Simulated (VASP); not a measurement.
# GaN in VASP: single point with PBEsol+D3(BJ)

Aim: the single point of GaN with PBEsol+D3(BJ).

All numbers are computed with VASP 6.6.1; they aren't measurements. Logs are shortened: lines on timing, memory, paths and dates and some standing lists are left out, and cuts for length are marked.

## Step 1: The cell of the first run

The cell holds a slab with vacuum, 2 atoms: a = 3.117 Å, b = 3.117 Å, c = 21.320 Å, α = 90.00°, β = 90.00°, γ = 120.00°.

## Step 2: Single point, PBEsol+D3(BJ)

The input, INCAR:

```
SYSTEM = GaN
PREC     = Accurate       ! precision mode
ENCUT    = 520            ! plane-wave cutoff, eV
EDIFF    = 1E-6           ! SCF threshold, eV
ISMEAR   = 0              ! smearing method
SIGMA    = 0.04           ! smearing width, eV
LREAL    = .False.        ! projectors in reciprocal space
LASPH    = .True.         ! aspherical terms in the spheres
NELM     = 120            ! most SCF steps
ALGO     = Normal         ! electronic algorithm
ISIF     = 2              ! what is computed and relaxed
LWAVE    = .False.        ! write WAVECAR
LCHARG   = .False.        ! write CHGCAR
LDIPOL   = .True.       
IDIPOL   = 3            
DIPOL    = 0.5 0.5 0.641
GGA      = PS             ! functional
IVDW     = 12             ! dispersion correction
NBANDS   = 16             ! bands
GGA_COMPAT= .False.      
NELMDL   = -8
```

The input, KPOINTS:

```
Automatic mesh
0
Gamma
  12 12 1
  0 0 0
```

The input, POSCAR:

```
GaN
1.0
    3.1168847833      0.0000000000      0.0000000000
   -1.5584423917      2.6993014030      0.0000000000
    0.0000000000      0.0000000000     21.3200000000
Ga N
1 1
Direct
    0.3333333333      0.6666666667      0.6395375505
    0.0000000000      0.0000000000      0.6415974312
```

Potentials or basis: VASP PAW PBE potentials, release 64 (Ga_d, N).

On the command line:

```
$ cat potpaw_PBE.64/Ga_d/POTCAR potpaw_PBE.64/N/POTCAR > POTCAR
$ mpirun -np 1 vasp_std > vasp.out
```

OUTCAR:

```text
SYSTEM = GaN
   PREC = Accurate
   ENCUT = 520
   EDIFF = 1E-6
   ISMEAR = 0
   LREAL = .False.
   LASPH = .True.
   NELM = 120
   ISIF = 2
   GGA = PS
   IVDW = 12
   NELMDL = -8
 IVDW          = 12

 ion  position               nearest neighbor table
   1  0.333  0.667  0.640-   2 1.80   2 1.80   2 1.80
   2  0.000  0.000  0.642-   1 1.80   1 1.80   1 1.80

  LATTYP: Found a hexagonal cell.
 ALAT       =     3.1168847833
 C/A-ratio  =     6.8401630096

  Lattice vectors:

 A1 = (   3.1168847833,   0.0000000000,   0.0000000000)
 A2 = (  -1.5584423917,   2.6993014030,   0.0000000000)
 A3 = (   0.0000000000,   0.0000000000,  21.3200000000)

Analysis of symmetry for initial positions (statically):
=====================================================================
 Subroutine PRICEL returns:
 Original cell was already a primitive cell.

 Routine SETGRP: Setting up the symmetry group for a
 hexagonal supercell.

 Subroutine GETGRP returns: Found  6 space group operations
 (whereof  6 operations were pure point group operations)
 out of a pool of 24 trial point group operations.

The static configuration has the point symmetry C_3v.

Analysis of symmetry for dynamics (positions and initial velocities):
=====================================================================
 Subroutine PRICEL returns:
 Original cell was already a primitive cell.

 Routine SETGRP: Setting up the symmetry group for a
 hexagonal supercell.

 Subroutine GETGRP returns: Found  6 space group operations
 (whereof  6 operations were pure point group operations)
 out of a pool of 24 trial point group operations.

The dynamic configuration has the point symmetry C_3v.

 Subroutine INISYM returns: Found  6 space group operations
 (whereof  6 operations are pure point group operations),
 and found     1 'primitive' translations

----------------------------------------------------------------------------------------

                                     Primitive cell

  volume of cell :     179.3739

  direct lattice vectors                    reciprocal lattice vectors
     3.116884783  0.000000000  0.000000000     0.320833162  0.185233112  0.000000000
    -1.558442392  2.699301403  0.000000000     0.000000000  0.370466225  0.000000000
     0.000000000  0.000000000 21.320000000     0.000000000  0.000000000  0.046904315

  length of vectors
     3.116884783  3.116884783 21.320000000     0.370466225  0.370466225  0.046904315

  position of ions in fractional coordinates (direct lattice)
[... 79 lines left out ...]
   ISIF   =      2    stress and relaxation
   ISYM   =      2    0-nonsym 1-usesym 2-fastsym
   POTIM  = 0.5000    time-step for ionic-motion
   TEBEG  =    0.0;   TEEND  =   0.0 temperature during run
   PSTRESS=    0.0 pullay stress
   NELECT =      18.0000    total number of electrons
   NUPDOWN=      -1.0000    fix difference up-down
   EMIN   =  10.00;   EMAX   =-10.00  energy-range for DOS
   EFERMI =   0.00;   METHOD = LEGACY
   ISMEAR =     0;   SIGMA  =   0.04  broadening in eV -4-tet -1-fermi 0-gaus
   EFERMI_NEDOS =   21; number of points for ismear=-14 and -15
   IALGO  =     38    algorithm
   IMIX   =      4    mixing-type and parameters
     AMIX     =   0.40;   BMIX     =  1.00
     AMIX_MAG =   1.60;   BMIX_MAG =  1.00
  volume/ion in A,a.u.               =      89.69       605.24
  Fermi-wavevector in a.u.,A,eV,Ry     =   0.760757  1.437622  7.874386  0.578751
  Thomas-Fermi vector in A             =   1.859845
   LORBIT       =      0    0 simple, 1 ext, 2 COOP (PROOUT), +10 PAW based schemes
   GGA     = PS    functional components
   LHFCALC =     F    Hartree Fock is set to
   AEXX    =    0.0000 exact exchange contribution
   IVDW    =    12    specifies the selected vdW correction
   LEPSILON=     F    determine dielectric tensor
   LRPA    =     F    only Hartree local field effects (RPA)
 non-spin polarized calculation
 Gauss-broadening in eV      SIGMA  =   0.04
  energy-cutoff  :      520.00
  volume of cell :      179.37
 maximum number of plane-waves:      4862
 NGX is ok and might be reduce to    24
   NGX = 11   NGY = 11   NGZ = 79

 number of electron      18.0000006 magnetization

 dipolmoment           0.000000      0.000000      0.012867 electrons x Angstroem

 Free energy of the ion-electron system (eV)
  ---------------------------------------------------
  ext. energy  EPLUGINS =         0.00000000
  ---------------------------------------------------
  free energy    TOTEN  =       -12.20451961 eV

  energy without entropy =      -12.20451961  energy(sigma->0) =      -12.20451961

 E-fermi :  -3.8651     XC(G=0):  -2.1271

 val. band max:       -4.0815963561   @ k =   0.3333   0.3333   0.0000
 cond. band min:      -1.4103791058   @ k =   0.0000   0.0000   0.0000
 fundamental gap:      2.6712172503
 Fermi energy:        -3.8650826276

 k-point     1 :       0.0000    0.0000    0.0000
  band No.  band energies     occupation
      1     -19.7068      2.00000
      2     -17.3408      2.00000
      3     -17.3408      2.00000
      4     -16.9529      2.00000
      5     -16.9529      2.00000
      6     -16.3234      2.00000
[... 338 lines left out ...]
      3     -17.0954      2.00000
      4     -17.0258      2.00000
      5     -16.9384      2.00000
      6     -14.6657      2.00000
[... 8 lines left out ...]
     15       7.6203      0.00000
     16       7.9020      0.00000

------------------------ aborting loop because EDIFF is reached ----------------------------------------

 vacuum level on the upper side and lower side of the slab       (xc-potential included)         0.120        -0.151

 Edisp (eV)   -0.13679

 E8    (eV) :    -0.0894

  FORCE on cell =-STRESS in cart. coord.  units (eV):
  Direction    XX          YY          ZZ          XY          YZ          ZX
  --------------------------------------------------------------------------------------
  -------------------------------------------------------------------------------------
  Total       2.24783     2.24783    -0.02612    -0.00000     0.00000     0.00000
  in kB      20.07775    20.07775    -0.23331    -0.00000     0.00000     0.00000
  external pressure =       13.31 kB  Pullay stress =        0.00 kB

 VOLUME and BASIS-vectors are now :
 -----------------------------------------------------------------------------
  energy-cutoff  :      520.00
  volume of cell :      179.37
      direct lattice vectors                 reciprocal lattice vectors
     3.116884783  0.000000000  0.000000000     0.320833162  0.185233112  0.000000000
    -1.558442392  2.699301403  0.000000000     0.000000000  0.370466225  0.000000000
     0.000000000  0.000000000 21.320000000     0.000000000  0.000000000  0.046904315

 POSITION                                       TOTAL-FORCE (eV/Angst)
 -----------------------------------------------------------------------------------
     -0.00000      1.79953     13.63494        -0.000000      0.000000      0.145445
      0.00000      0.00000     13.67886         0.000000     -0.000000     -0.145445
 -----------------------------------------------------------------------------------
    total drift:                               -0.000003      0.000004      0.000274

  FREE ENERGIE OF THE ION-ELECTRON SYSTEM (eV)
  ---------------------------------------------------
  free  energy   TOTEN  =       -12.3413131649 eV

  energy  without entropy=      -12.3413131649  energy(sigma->0) =      -12.34131316

 vacuum level on the upper side and lower side of the slab         1.408         1.131
```

Run time: 94 s. Hardware: 1 thread of Intel Xeon (Emerald Rapids), shared host; peak memory 0.3 GiB.

Results:

```yaml
Free_energy: -12.3413 eV
Largest_force: 0.145 eV/Å
Band_gap_on_the_k_mesh: 2.67 eV (least direct gap 2.75 eV)
Dispersion_energy_per_atom: -0.068 eV
```

Forces on the atoms (eV/Å):
```
Ga   0.000  0.000  0.145
N    0.000  0.000 -0.145
```

Levels at points of the mesh, in eV from the valence-band top:
| k point | band 6 | band 7 | band 8 | band 9 | band 10 | band 11 | band 12 | band 13 |
| --- | --- | --- | --- | --- | --- | --- | --- | --- |
| (0.00, 0.00, 0.00) | -12.24 | -2.89 | -0.08 | -0.08 | 2.67 | 4.92 | 5.26 | 5.78 |
| (0.50, 0.00, 0.00) | -11.04 | -6.33 | -2.12 | -0.38 | 4.89 | 5.84 | 8.66 | 9.59 |

Caveat: the PAW data sets were made with another functional, which shifts forces and pressure a little.
